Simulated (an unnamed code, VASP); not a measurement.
## One calculation of In2O3, two programs

```
CELL_PARAMETERS angstrom
2.74350 1.58396 4.83667
-2.74350 1.58396 4.83667
0.00000 -3.16792 4.83667
ATOMIC_POSITIONS crystal
In 0.35731 0.35731 0.35731
In 0.14269 0.14269 0.14269
In 0.64269 0.64269 0.64269
In 0.85731 0.85731 0.85731
O 0.54800 0.95200 0.25000
O 0.25000 0.54800 0.95200
O 0.95200 0.25000 0.54800
O 0.45200 0.04800 0.75000
O 0.75000 0.45200 0.04800
O 0.04800 0.75000 0.45200
```

Alike in both runs: task single point; functional PBEsol; k mesh 6 × 6 × 6; occupations gaussian, width 0.1 eV; no spin polarisation.

```csv
,VASP,unnamed code
version,VASP 6.6.1,unnamed code
potentials or method,"VASP PAW PBE potentials, release 64 (In_d, O)","scalar-relativistic, plane waves, PAW"
plane-wave cutoff (eV),600,520
valence electrons in the cell,88,88
```

|  | VASP | unnamed code | unnamed code less VASP |
| --- | --- | --- | --- |
| gap on the k mesh at the Fermi level (eV) | 1.20 | 1.20 | +0.007 |
| least direct gap on the mesh (eV) | 1.24 | 1.25 | +0.007 |
| pressure (GPa) | 2.5 | 2.0 | -0.46 |
| traceless stress, the component that is largest in VASP (GPa) | -0.74 | -0.63 | +0.105 |
| rms of the force components (eV/Å) | 0.078 | 0.074 | -0.0032 |

VASP's potentials were made for PBE, not for PBEsol. Atom by atom the forces differ by 0.003 eV/Å (rms over components).

Cost of the runs:

- unnamed code: 6.8 s of wall time on 2 threads of an Intel Xeon Platinum 8375C (Ice Lake), started by `dft run input.yaml --threads 2 --pin off --max-ram 4096MiB --backend cpu --events-out ev --progress --plain --runs-dir out`.

Each time is that of a single run on a shared host, so it is rough. A run may also have computed things that aren't shown. The unnamed code was a development build.
